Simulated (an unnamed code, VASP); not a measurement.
## Li: VASP beside the unnamed code

INCAR

```
PREC = Accurate
ENCUT = 750
EDIFF = 1E-6
ISMEAR = -1
SIGMA = 0.45
LREAL = F
LASPH = T
NELM = 120
ALGO = Normal
ISIF = 2
LWAVE = F
LCHARG = F
GGA = PE
NBANDS = 14
GGA_COMPAT = F
```

KPOINTS

```
regular mesh
0
Gamma
  6 6 2
```

File POSCAR:

```
Li
1.0
    3.0343856762      0.0000000000      0.0000000000
   -1.5171928381      2.6278550805      0.0000000000
    0.0000000000      0.0000000000     10.2162076700
Li
4
Direct
    0.0000000000      0.0000000000      0.0000000000
    0.3333333333      0.6666666667      0.2500000000
    0.0000000000      0.0000000000      0.5000000000
    0.6666666667      0.3333333333      0.7500000000
```

Input for the unnamed code:

```yaml
crystal:
  lattice:
    - [3.0343856762, 0.0, 0.0]
    - [-1.5171928381, 2.6278550805, 0.0]
    - [0.0, 0.0, 10.21620767]
  atoms:
    - { symbol: Li, position: [0.0, 0.0, 0.0] }
    - { symbol: Li, position: [0.3333333333, 0.6666666667, 0.25] }
    - { symbol: Li, position: [0.0, 0.0, 0.5] }
    - { symbol: Li, position: [0.6666666667, 0.3333333333, 0.75] }
basis:
  ecutwfc: 420
kpoints:
  mp_grid: { grid: [6, 6, 2] }
hamiltonian:
  xc: pbe
scf:
  occupations: { method: fermi_dirac, width: 0.45 }
output:
  forces: true
  stress: true
  eigenvalues: true
```

Alike in both runs: task single point; functional PBE; k mesh 6 × 6 × 2; occupations fermi-dirac, width 0.45 eV; no spin polarisation.

|  | VASP | unnamed code |
| --- | --- | --- |
| version | VASP 6.6.1 | unnamed code |
| potentials or method | VASP PAW PBE potentials, release 64 (Li_sv) | scalar-relativistic, plane waves, PAW |
| plane-wave cutoff (eV) | 750 | 420 |
| valence electrons in the cell | 12 | 12 |

```csv
,VASP,unnamed code,unnamed code less VASP
gap on the k mesh at the Fermi level (eV),none,none,-
pressure (GPa),0.2,0.3,+0.12
"traceless stress, the component that is largest in VASP (GPa)",-0.67,-0.67,+0.001
```

A gap of «none» marks a metal or a gap that the smearing closes.

The k mesh is coarse, so the values compare programs but aren't converged.

Run times:

|  | VASP | unnamed code |
| --- | --- | --- |
| wall time | not given | 1.4 s |
| run on | 1 core | 1 thread |
| processor | Intel Xeon 8259CL | not recorded |
| launch command | `mpirun -np 1 vasp_std > vasp.out` | `dft run input.yaml --threads 1 --pin off --max-ram 1331MiB --backend cpu --events-out ev --progress --plain --runs-dir out` |

Each run was timed once on a shared host, so it is rough. A time includes anything else that the run computed. The unnamed code was a development build. These times show the scale of the cost.
